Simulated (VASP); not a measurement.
# MoH3 (P-3m1) in VASP: notebook, part 2 of 2

VASP 6.6.1. The steps go on from the part before.

## 3. Single point, PBE, collinear spin

This run uses another cell than the first one, of 7.06 Å³/atom.

File INCAR:

```
SYSTEM = MoH3
ALGO = Normal ; EDIFF = 1E-6
ENCUT = 500 ; GGA = PE
GGA_COMPAT = .False. ; ISIF = 2
ISMEAR = 0 ; ISPIN = 2
LASPH = .True. ; LCHARG = .False.
LMAXMIX = 4 ; LORBIT = 11
LREAL = .False. ; LWAVE = .False.
MAGMOM = 0 0 0 1 ; NBANDS = 20
NELM = 200 ; PREC = Accurate
SIGMA = 0.1
```

File KPOINTS:

```
k-points
0
Gamma
  6 6 4
  0 0 0
```

File POSCAR:

```
MoH3
1.0
    2.9409737648      0.0000000000      0.0000000000
   -1.4704868824      2.5469579922      0.0000000000
    0.0000000000      0.0000000000      3.7722474091
H Mo
3 1
Direct
    0.3333333333      0.6666666667      0.7791658215
    0.6666666667      0.3333333333      0.2208341785
    0.0000000000      0.0000000000      0.5000000000
    0.0000000000      0.0000000000      0.0000000000
```

Potentials or basis: VASP PAW PBE potentials, release 64 (H, Mo_sv).

Command:

```bash
$ cat potpaw_PBE.64/H/POTCAR potpaw_PBE.64/Mo_sv/POTCAR > POTCAR
$ mpirun -np 1 vasp_std > vasp.out
```

OUTCAR:

```text
SYSTEM = MoH3
   EDIFF = 1E-6
   ENCUT = 500
   GGA = PE
   ISIF = 2
   ISMEAR = 0
   ISPIN = 2
   LASPH = .True.
   LORBIT = 11
   LREAL = .False.
   NELM = 200
   PREC = Accurate

 ion  position               nearest neighbor table
   1  0.333  0.667  0.779-   4 1.89   4 1.89   4 1.89
   2  0.667  0.333  0.221-   4 1.89   4 1.89   4 1.89
   3  0.000  0.000  0.500-   4 1.89   4 1.89
   4  0.000  0.000  0.000-   3 1.89   3 1.89   1 1.89   2 1.89   2 1.89   1 1.89   2 1.89   1 1.89

  LATTYP: Found a hexagonal cell.
 ALAT       =     2.9409737648
 C/A-ratio  =     1.2826525195

  Lattice vectors:

 A1 = (   2.9409737648,   0.0000000000,   0.0000000000)
 A2 = (  -1.4704868824,   2.5469579922,   0.0000000000)
 A3 = (   0.0000000000,   0.0000000000,   3.7722474091)

Analysis of symmetry for initial positions (statically):
=====================================================================
[... 1309 lines left out ...]

  FORCE on cell =-STRESS in cart. coord.  units (eV):
  Direction    XX          YY          ZZ          XY          YZ          ZX
  --------------------------------------------------------------------------------------
  -------------------------------------------------------------------------------------
  Total       -0.0094863     -0.0094863      0.0141881      0.0000000      0.0000000      0.0000000
  in kB       -0.5378904     -0.5378904      0.8044939      0.0000000      0.0000000      0.0000000
  external PRESSURE =      -0.0904290 kB  Pullay stress =       0.0000000 kB

 VOLUME and BASIS-vectors are now :
 -----------------------------------------------------------------------------
  energy-cutoff  :      500.00
  volume of cell :       28.26
      direct lattice vectors                 reciprocal lattice vectors
     2.940973765  0.000000000  0.000000000     0.340023434  0.196312621  0.000000000
    -1.470486882  2.546957992  0.000000000     0.000000000  0.392625243  0.000000000
     0.000000000  0.000000000  3.772247409     0.000000000  0.000000000  0.265093959

 POSITION                                       TOTAL-FORCE (eV/Angst)
 -----------------------------------------------------------------------------------
     -0.00000      1.69797      2.93921        -0.000000      0.000000     -0.002492
      1.47049      0.84899      0.83304         0.000000      0.000000      0.002492
      0.00000      0.00000      1.88612        -0.000000      0.000000      0.000000
      0.00000      0.00000      0.00000        -0.000000      0.000000      0.000000
 -----------------------------------------------------------------------------------
    total drift:                               -0.000000      0.000000     -0.000000

  FREE ENERGIE OF THE ION-ELECTRON SYSTEM (eV)
  ---------------------------------------------------
  free  energy   TOTEN  =       -20.2880088444 eV

  energy  without entropy=      -20.2801176280  energy(sigma->0) =      -20.28406324

 total charge

# of ion       s       p       d       tot
------------------------------------------
    1        0.550   0.024   0.000   0.574
    2        0.550   0.024   0.000   0.574
    3        0.543   0.012   0.000   0.554
    4        2.295   6.221   3.889  12.405
--------------------------------------------------
tot          3.938   6.281   3.889  14.108

 magnetization (x)

# of ion       s       p       d       tot
------------------------------------------
    1       -0.000   0.000   0.000   0.000
    2       -0.000   0.000   0.000   0.000
    3       -0.000   0.000   0.000  -0.000
    4        0.000   0.000   0.000   0.000
--------------------------------------------------
tot         -0.000   0.000   0.000   0.000
```

OSZICAR:

```text
N       E                     dE             d eps       ncg     rms          rms(c)
DAV:   1     0.107336333224E+03    0.10734E+03   -0.83252E+03  1928   0.801E+02
DAV:   2    -0.198831508834E+02   -0.12722E+03   -0.12243E+03  2152   0.254E+02
DAV:   3    -0.219461394710E+02   -0.20630E+01   -0.20478E+01  2232   0.314E+01
DAV:   4    -0.219517811742E+02   -0.56417E-02   -0.56415E-02  2092   0.192E+00
DAV:   5    -0.219518200955E+02   -0.38921E-04   -0.38922E-04  2260   0.142E-01    0.226E+01
DAV:   6    -0.203747758635E+02    0.15770E+01   -0.17769E+00  2060   0.131E+01    0.510E+00
DAV:   7    -0.203049591146E+02    0.69817E-01   -0.20124E-01  2064   0.298E+00    0.273E+00
DAV:   8    -0.202940618730E+02    0.10897E-01   -0.10212E-02  2120   0.797E-01    0.124E+00
DAV:   9    -0.202873950032E+02    0.66669E-02   -0.82314E-03  2080   0.726E-01    0.279E-01
DAV:  10    -0.202878766616E+02   -0.48166E-03   -0.89424E-04  2164   0.225E-01    0.894E-02
DAV:  11    -0.202879943237E+02   -0.11766E-03   -0.13877E-04  2088   0.877E-02    0.404E-02
DAV:  12    -0.202880062879E+02   -0.11964E-04   -0.11439E-05  2160   0.222E-02    0.156E-02
DAV:  13    -0.202880080539E+02   -0.17660E-05   -0.13747E-06  2112   0.794E-03    0.638E-03
DAV:  14    -0.202880088444E+02   -0.79052E-06   -0.88738E-07  2000   0.658E-03
   1 F= -.20288009E+02 E0= -.20284063E+02  d E =-.789122E-02  mag=     0.0001
```

stdout:

```text
POSCAR found type information on POSCAR H Mo
 POSCAR found :  2 types and       4 ions
 scaLAPACK will be used
 LDA part: xc-table for (Slater+PW92), standard interpolation
 POSCAR, INCAR and KPOINTS ok, starting setup
 FFT: planning ... GRIDC
 FFT: planning ... GRID_SOFT
 FFT: planning ... GRID
 WAVECAR not read
 entering main loop
```

Wall time 18 s (1 thread of Intel Xeon (Emerald Rapids), shared host); peak memory 0.17 GiB.

What came out:

- Free energy: -20.2880 eV
- Pressure: 0.0 GPa
- Net moment: 0.00 μB per cell
- Valence electrons inside the program's atomic spheres: H 0.57, 0.55 (each value once); Mo 12.40

Forces in eV/Å, atoms in the order of the input:
```
H    0.000  0.000 -0.002
H    0.000  0.000  0.002
H    0.000  0.000  0.000
Mo   0.000  0.000  0.000
```

Caveat: the k points lie up to 0.42 Å⁻¹ apart.
